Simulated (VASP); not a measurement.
A run of VASP 6.6.1 is set up as follows.

File INCAR:

```
PREC = Accurate
ENCUT = 520
EDIFF = 1E-6
ISMEAR = -1
SIGMA = 0.05
LREAL = F
LASPH = T
NELM = 150
ALGO = Normal
ISIF = 2
LWAVE = F
LCHARG = T
ISPIN = 2
MAGMOM = 0.5 0.5 0.5
LORBIT = 11
LMAXMIX = 4
GGA = PE
LELF = T
LVHAR = T
NBANDS = 26
```

File KPOINTS:

```
Automatic mesh
0
Gamma
  8 8 12
```

POSCAR

```
Pd
1.0
    4.5062261304      0.0000000000      0.0000000000
   -2.2531130652      3.9025063041      0.0000000000
    0.0000000000      0.0000000000      2.6731704414
Pd
3
Direct
    0.0000000000      1.0000000000      1.0000000000
    0.3333333333      0.6666666667      0.5000000000
    0.6666666667      0.3333333333      0.5000000000
```

Potentials or basis: VASP PAW PBE potentials, release 64 (Pd).

Run with:

```sh
$ cat potpaw_PBE.64/Pd/POTCAR > POTCAR
$ mpirun -np 1 vasp_std > vasp.out
```

(1) Estimate the band gap on the k mesh.

(2) What does it give for the pressure?

(3) Estimate the net moment.

Results:

(1) zero (filled and empty bands overlap).

(2) -0.4 GPa.

(3) 0.00 μB per cell.

Time and hardware: the PBE single point behind this (3 atoms in its input) needed 97 s (wall time) on one MPI rank of Intel Xeon 6975P-C (Granite Rapids). The host was shared with other jobs, which can slow a run.
